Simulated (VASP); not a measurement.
# Al2Ni3 (P6_3/mmc) in VASP: further runs

Al2Ni3 is run at these levels: PBE; tasks: single point.

Program: VASP 6.6.1. These are calculated values, not measurements. Logs are shortened: lines on timing, memory, paths and dates and some standing lists are left out, and cuts for length are marked.

### Step 1. The cell of the first run

It takes space group P6_3/mmc (No. 194, hexagonal). The conventional cell has a = 2.624 Å, b = 2.624 Å, c = 20.595 Å, α = 90.00°, β = 90.00°, γ = 120.00°. Within 3.4 Å of Al (site symmetry 3m) lie 6 Ni at 2.56 Å and 6 Al at 2.62 Å. Ni (site symmetry 3m) has 3 Al at 2.56 Å and 9 Ni at 2.56 to 2.62 Å within 3.4 Å. Within 3.4 Å of Ni (site symmetry -6m2) lie 6 Al at 2.56 Å and 6 Ni at 2.62 Å.

### Step 2. Single point, PBE, collinear spin, ferromagnetic start

Contents of INCAR:

```
PREC     = Accurate       # precision mode
ENCUT    = 600            # plane-wave cutoff, eV
EDIFF    = 1E-6           # SCF threshold, eV
ISMEAR   = 0              # smearing method
SIGMA    = 0.1            # smearing width, eV
LREAL    = F              # projectors in reciprocal space
LASPH    = T              # aspherical terms in the spheres
NELM     = 200            # most SCF steps
ALGO     = Normal         # electronic algorithm
ISIF     = 2              # what is computed and relaxed
LWAVE    = F              # write WAVECAR
LCHARG   = F              # write CHGCAR
ISPIN    = 2              # spin polarisation
MAGMOM   = 0 0 0 0 2 2 2 2 2 2 # initial moments
LORBIT   = 11             # projections on sites
LMAXMIX  = 4              # l up to which the mixer works
GGA      = PE             # functional
NBANDS   = 51             # bands
GGA_COMPAT= F
```

Contents of KPOINTS:

```
regular mesh
0
Gamma
  6 6 1
```

Contents of POSCAR:

```
Al2Ni3
1.0
    2.6235781600      0.0000000000      0.0000000000
   -1.3117890800      2.2720853300      0.0000000000
    0.0000000000      0.0000000000     20.5953980400
Al Ni
4 6
Direct
    0.3333333300      0.6666666700      0.6500000000
    0.3333333300      0.6666666700      0.8500000000
    0.6666666700      0.3333333300      0.1500000000
    0.6666666700      0.3333333300      0.3500000000
    0.3333333300      0.6666666700      0.0500000000
    0.3333333300      0.6666666700      0.2500000000
    0.3333333300      0.6666666700      0.4500000000
    0.6666666700      0.3333333300      0.5500000000
    0.6666666700      0.3333333300      0.7500000000
    0.6666666700      0.3333333300      0.9500000000
```

Potentials or basis: VASP PAW PBE potentials, release 64 (Al, Ni).

On the command line:

```
$ cat potpaw_PBE.64/Al/POTCAR potpaw_PBE.64/Ni/POTCAR > POTCAR
$ mpirun -np 1 vasp_std > vasp.out
```

OUTCAR:

```text
PREC = Accurate
   ENCUT = 600
   EDIFF = 1E-6
   ISMEAR = 0
   LREAL = F
   LASPH = T
   NELM = 200
   ISIF = 2
   ISPIN = 2
   LORBIT = 11
   GGA = PE

 ion  position               nearest neighbor table
   1  0.333  0.667  0.650-   8 2.56   9 2.56   8 2.56   9 2.56   8 2.56   9 2.56
   2  0.333  0.667  0.850-   9 2.56  10 2.56   9 2.56  10 2.56   9 2.56  10 2.56
   3  0.667  0.333  0.150-   5 2.56   6 2.56   5 2.56   6 2.56   5 2.56   6 2.56
   4  0.667  0.333  0.350-   6 2.56   7 2.56   6 2.56   7 2.56   6 2.56   7 2.56
   5  0.333  0.667  0.050-  10 2.56   3 2.56  10 2.56   3 2.56  10 2.56   3 2.56
   6  0.333  0.667  0.250-   3 2.56   4 2.56   3 2.56   4 2.56   3 2.56   4 2.56
   7  0.333  0.667  0.450-   8 2.56   4 2.56   8 2.56   4 2.56   8 2.56   4 2.56
   8  0.667  0.333  0.550-   7 2.56   1 2.56   7 2.56   1 2.56   7 2.56   1 2.56
   9  0.667  0.333  0.750-   1 2.56   2 2.56   1 2.56   2 2.56   1 2.56   2 2.56
  10  0.667  0.333  0.950-   5 2.56   2 2.56   5 2.56   2 2.56   5 2.56   2 2.56

  LATTYP: Found a hexagonal cell.
 ALAT       =     2.6235781600
 C/A-ratio  =     7.8501179626

  Lattice vectors:

 A1 = (   2.6235781600,   0.0000000000,   0.0000000000)
 A2 = (  -1.3117890800,   2.2720853300,   0.0000000000)
 A3 = (   0.0000000000,   0.0000000000,  20.5953980400)

Analysis of symmetry for initial positions (statically):
=====================================================================
 Subroutine PRICEL returns:
 Original cell was already a primitive cell.

 Routine SETGRP: Setting up the symmetry group for a
 hexagonal supercell.

 Subroutine GETGRP returns: Found 24 space group operations
 (whereof 12 operations were pure point group operations)
 out of a pool of 24 trial point group operations.

The static configuration has the point symmetry D_3d.
 The point group associated with its full space group is D_6h.

Analysis of symmetry for dynamics (positions and initial velocities):
=====================================================================
 Subroutine PRICEL returns:
 Original cell was already a primitive cell.

 Routine SETGRP: Setting up the symmetry group for a
 hexagonal supercell.

 Subroutine GETGRP returns: Found 24 space group operations
 (whereof 12 operations were pure point group operations)
 out of a pool of 24 trial point group operations.

The dynamic configuration has the point symmetry D_3d.
 The point group associated with its full space group is D_6h.

Analysis of structural, dynamic, and magnetic symmetry:
=====================================================================
 Subroutine PRICEL returns:
 Original cell was already a primitive cell.

 Routine SETGRP: Setting up the symmetry group for a
 hexagonal supercell.

 Subroutine GETGRP returns: Found 24 space group operations
 (whereof 12 operations were pure point group operations)
 out of a pool of 24 trial point group operations.

The overall configuration has the point symmetry D_3d.
 The point group associated with its full space group is D_6h.

 Subroutine INISYM returns: Found 24 space group operations
 (whereof 12 operations are pure point group operations),
 and found     1 'primitive' translations

----------------------------------------------------------------------------------------

                                     Primitive cell

  volume of cell :     122.7690

  direct lattice vectors                    reciprocal lattice vectors
     2.623578160  0.000000000  0.000000000     0.381158837  0.220062158  0.000000000
    -1.311789080  2.272085330  0.000000000     0.000000000  0.440124315  0.000000000
     0.000000000  0.000000000 20.595398040     0.000000000  0.000000000  0.048554536

  length of vectors
     2.623578160  2.623578155 20.595398040     0.440124314  0.440124315  0.048554536

  position of ions in fractional coordinates (direct lattice)
     0.333333330  0.666666670  0.650000000
     0.333333330  0.666666670  0.850000000
     0.666666670  0.333333330  0.150000000
     0.666666670  0.333333330  0.350000000
     0.333333330  0.666666670  0.050000000
     0.333333330  0.666666670  0.250000000
     0.333333330  0.666666670  0.450000000
     0.666666670  0.333333330  0.550000000
     0.666666670  0.333333330  0.750000000
     0.666666670  0.333333330  0.950000000

[... 60 lines left out ...]
   ISPIN  =      2    spin polarized calculation?
   LNONCOLLINEAR =      F non collinear calculations
   LSORBIT =      F    spin-orbit coupling
   LASPH  =      T    aspherical Exc in radial PAW
   ENCUT  =  600.0 eV  44.10 Ry    6.64 a.u.   5.24  5.24 41.13*2*pi/ulx,y,z
   NELM   =    200;   NELMIN=  2; NELMDL= -5     # of ELM steps
   EDIFF  = 0.1E-05   stopping-criterion for ELM
   LREAL  =      F    real-space projection
   EDIFFG = 0.1E-04   stopping-criterion for IOM
   NSW    =      0    number of steps for IOM
   IBRION =     -1    ionic relax: 0-MD 1-quasi-New 2-CG
   NFREE  =      0    steps in history (QN), initial steepest desc. (CG)
   ISIF   =      2    stress and relaxation
   ISYM   =      2    0-nonsym 1-usesym 2-fastsym
   POTIM  = 0.5000    time-step for ionic-motion
   TEBEG  =    0.0;   TEEND  =   0.0 temperature during run
   PSTRESS=    0.0 pullay stress
   NELECT =      72.0000    total number of electrons
   NUPDOWN=      -1.0000    fix difference up-down
   EMIN   =  10.00;   EMAX   =-10.00  energy-range for DOS
   EFERMI =   0.00;   METHOD = LEGACY
   ISMEAR =     0;   SIGMA  =   0.10  broadening in eV -4-tet -1-fermi 0-gaus
   EFERMI_NEDOS =   21; number of points for ismear=-14 and -15
   IALGO  =     38    algorithm
   IMIX   =      4    mixing-type and parameters
     AMIX     =   0.40;   BMIX     =  1.00
     AMIX_MAG =   1.60;   BMIX_MAG =  1.00
  volume/ion in A,a.u.               =      12.28        82.85
  Fermi-wavevector in a.u.,A,eV,Ry     =   1.370322  2.589534 25.548791  1.877783
  Thomas-Fermi vector in A             =   2.496119
   LORBIT       =     11    0 simple, 1 ext, 2 COOP (PROOUT), +10 PAW based schemes
   GGA     = PE    functional components
   LHFCALC =     F    Hartree Fock is set to
   AEXX    =    0.0000 exact exchange contribution
   IVDW    =     0    specifies the selected vdW correction
   LEPSILON=     F    determine dielectric tensor
   LRPA    =     F    only Hartree local field effects (RPA)
 spin polarized calculation
 Gauss-broadening in eV      SIGMA  =   0.10
  energy-cutoff  :      600.00
  volume of cell :      122.77
 maximum number of plane-waves:      4117
 NGX is ok and might be reduce to    24
   NGX = 11   NGY = 11   NGZ = 83

 number of electron      71.9999985 magnetization      -0.0091325

 number of electron      71.9999985 magnetization       0.0114768

 Free energy of the ion-electron system (eV)
  ---------------------------------------------------
  ext. energy  EPLUGINS =         0.00000000
  ---------------------------------------------------
  free energy    TOTEN  =       -50.76973706 eV

  energy without entropy =      -50.73433406  energy(sigma->0) =      -50.75203556

 E-fermi :   9.1547     XC(G=0): -12.0516

 val. band max:        9.1524290563   @ k =   0.3333   0.3333   0.0000
 cond. band min:       9.2115811623   @ k =   0.3333   0.3333   0.0000
 fundamental gap:      0.0591521060
 Fermi energy:         9.1546709435

 spin component 1

 k-point     1 :       0.0000    0.0000    0.0000
  band No.  band energies     occupation
      1      -1.7549      1.00000
      2      -1.6640      1.00000
      3      -1.1653      1.00000
      4      -0.9798      1.00000
      5       1.4861      1.00000
      6       2.4138      1.00000
[... 346 lines left out ...]
     47      13.8996      0.00000
     48      13.9145      0.00000
 Fermi energy:         9.1546709435

 spin component 2

 k-point     1 :       0.0000    0.0000    0.0000
  band No.  band energies     occupation
      1      -1.7550      1.00000
      2      -1.6640      1.00000
      3      -1.1654      1.00000
      4      -0.9798      1.00000
      5       1.4858      1.00000
      6       2.4136      1.00000
[... 346 lines left out ...]
     47      13.8996      0.00000
     48      13.9148      0.00000
 [bands above 48 left out]

------------------------ aborting loop because EDIFF is reached ----------------------------------------

  FORCE on cell =-STRESS in cart. coord.  units (eV):
  Direction    XX          YY          ZZ          XY          YZ          ZX
  --------------------------------------------------------------------------------------
  -------------------------------------------------------------------------------------
  Total        4.1093790      4.1093790    -12.0103384     -0.0000000      0.0000000      0.0000000
  in kB       53.6287832     53.6287830   -156.7389713     -0.0000000      0.0000000      0.0000000
  external PRESSURE =     -16.4938017 kB  Pullay stress =       0.0000000 kB

 VOLUME and BASIS-vectors are now :
 -----------------------------------------------------------------------------
  energy-cutoff  :      600.00
  volume of cell :      122.77
      direct lattice vectors                 reciprocal lattice vectors
     2.623578160  0.000000000  0.000000000     0.381158837  0.220062158  0.000000000
    -1.311789080  2.272085330  0.000000000     0.000000000  0.440124315  0.000000000
     0.000000000  0.000000000 20.595398040     0.000000000  0.000000000  0.048554536

 POSITION                                       TOTAL-FORCE (eV/Angst)
 -----------------------------------------------------------------------------------
     -0.00000      1.51472     13.38701         0.000000      0.000000     -0.093790
     -0.00000      1.51472     17.50609         0.000000      0.000000      0.093790
      1.31179      0.75736      3.08931        -0.000000      0.000000     -0.093790
      1.31179      0.75736      7.20839        -0.000000     -0.000000      0.093790
     -0.00000      1.51472      1.02977        -0.000000      0.000000      0.381990
     -0.00000      1.51472      5.14885        -0.000000      0.000000     -0.000000
     -0.00000      1.51472      9.26793        -0.000000      0.000000     -0.381990
      1.31179      0.75736     11.32747         0.000000     -0.000000      0.381990
      1.31179      0.75736     15.44655         0.000000      0.000000     -0.000000
      1.31179      0.75736     19.56563         0.000000     -0.000000     -0.381990
 -----------------------------------------------------------------------------------
    total drift:                               -0.000000      0.000000     -0.000000

  FREE ENERGIE OF THE ION-ELECTRON SYSTEM (eV)
  ---------------------------------------------------
  free  energy   TOTEN  =       -50.7697370587 eV

  energy  without entropy=      -50.7343340596  energy(sigma->0) =      -50.75203556

 total charge

# of ion       s       p       d       tot
------------------------------------------
    1        0.411   0.420   0.000   0.831
    2        0.411   0.420   0.000   0.831
    3        0.411   0.420   0.000   0.831
    4        0.411   0.420   0.000   0.831
    5        0.445   0.436   8.354   9.234
    6        0.445   0.480   8.407   9.332
    7        0.445   0.436   8.354   9.234
    8        0.445   0.436   8.354   9.234
    9        0.445   0.480   8.407   9.332
   10        0.445   0.436   8.354   9.234
--------------------------------------------------
tot          4.313   4.381  50.230  58.923

 magnetization (x)

# of ion       s       p       d       tot
------------------------------------------
    1       -0.000  -0.000   0.000  -0.000
    2       -0.000  -0.000   0.000  -0.000
    3       -0.000  -0.000   0.000  -0.000
    4       -0.000  -0.000   0.000  -0.000
    5       -0.000  -0.000   0.003   0.003
    6        0.000  -0.000  -0.001  -0.001
    7       -0.000  -0.000   0.003   0.003
    8       -0.000  -0.000   0.003   0.003
    9        0.000  -0.000  -0.001  -0.001
   10       -0.000  -0.000   0.003   0.003
--------------------------------------------------
tot         -0.000  -0.001   0.012   0.011
```

It took 6.8 min on 1 thread of Oxide Virtual Turin-like, shared host; peak memory 0.37 GiB.

What came out:

```yaml
Free_energy: -50.7697 eV
Pressure: -1.6 GPa
Largest_force: 0.382 eV/Å
Band_gap_on_the_k_mesh: zero (filled and empty bands overlap)
Net_moment: 0.01 μB per cell
Valence_electrons_inside_the_program's_atomic_spheres: Al 0.83; Ni 9.23, 9.33 (each value once)
```

Forces on the atoms (eV/Å):
```
Al   0.000  0.000 -0.094
Al   0.000  0.000  0.094
Al   0.000  0.000 -0.094
Al   0.000  0.000  0.094
Ni   0.000  0.000  0.382
Ni   0.000  0.000  0.000
Ni   0.000  0.000 -0.382
Ni   0.000  0.000  0.382
Ni   0.000  0.000  0.000
Ni   0.000  0.000 -0.382
```

Stress tensor (GPa, compression positive):
```
  5.36   0.00   0.00
  0.00   5.36   0.00
  0.00   0.00 -15.67
```

Caveat: the k points lie up to 0.46 Å⁻¹ apart, too coarse for converged energies and pressures of a metal; the moments typed at the start vanished in this run.

### Step 3. Single point, PBE

This run uses another cell than the first one, of 12.21 Å³/atom.

Contents of INCAR:

```
SYSTEM = Al2Ni3
ALGO = Normal
EDIFF = 1E-6
ENCUT = 600
GGA = PE
GGA_COMPAT = .False.
ISIF = 2
ISMEAR = 0
LASPH = .True.
LCHARG = .False.
LREAL = .False.
LWAVE = .False.
NBANDS = 47
NELM = 120
PREC = Accurate
SIGMA = 0.1
```

Contents of KPOINTS:

```
k-points
0
Gamma
  18 18 2
  0 0 0
```

Contents of POSCAR:

```
Al2Ni3
1.0
    2.7064261941      0.0000000000      0.0000000000
   -1.3532130971      2.3438338376      0.0000000000
    0.0000000000      0.0000000000     19.2441901002
Al Ni
4 6
Direct
    0.3333333333      0.6666666667      0.6497689635
    0.3333333333      0.6666666667      0.8502310365
    0.6666666667      0.3333333333      0.1497689635
    0.6666666667      0.3333333333      0.3502310365
    0.3333333333      0.6666666667      0.0514282670
    0.3333333333      0.6666666667      0.2500000000
    0.3333333333      0.6666666667      0.4485717330
    0.6666666667      0.3333333333      0.5514282670
    0.6666666667      0.3333333333      0.7500000000
    0.6666666667      0.3333333333      0.9485717330
```

Potentials or basis: VASP PAW PBE potentials, release 64 (Al, Ni).

On the command line:

```
$ cat potpaw_PBE.64/Al/POTCAR potpaw_PBE.64/Ni/POTCAR > POTCAR
$ mpirun -np 1 vasp_std > vasp.out
```

Wall time 20 min (1 thread of Oxide Virtual Turin-like, shared host); peak memory 0.52 GiB.

Results (log left out):

```
Free energy            : -51.2321 eV
Pressure               : 0.1 GPa
Largest force          : 0.015 eV/Å
Band gap on the k mesh : zero (bands 36 and 37 overlap by 1.68 eV)
```

Forces in eV/Å, atoms in the order of the input:
```
Al   0.000  0.000  0.009
Al   0.000  0.000 -0.009
Al   0.000  0.000  0.009
Al   0.000  0.000 -0.009
Ni   0.000  0.000 -0.015
Ni   0.000  0.000  0.000
Ni   0.000  0.000  0.015
Ni   0.000  0.000 -0.015
Ni   0.000  0.000  0.000
Ni   0.000  0.000  0.015
```

Stress tensor (GPa, compression positive):
```
0.22 0.00 0.00
0.00 0.22 0.00
0.00 0.00 0.02
```

Levels at points of the mesh, in eV from the Fermi level:
```tsv
k point	band 34	band 35	band 36	band 37	band 38	band 39	band 40	band 41
(0.00, 0.00, 0.00)	-1.03	-1.03	-0.82	-0.59	-0.59	-0.59	-0.59	3.54
(0.50, 0.00, 0.00)	-0.19	-0.19	-0.09	-0.06	0.50	0.67	1.12	2.82
(0.00, 0.00, 0.50)	-1.03	-1.03	-1.03	-0.59	-0.59	-0.59	-0.59	4.24
(0.50, 0.00, 0.50)	-0.30	-0.19	-0.19	0.36	0.36	0.91	0.91	2.87
```

The gap in the log of VASP goes by the Fermi energy; the results here count the filled bands.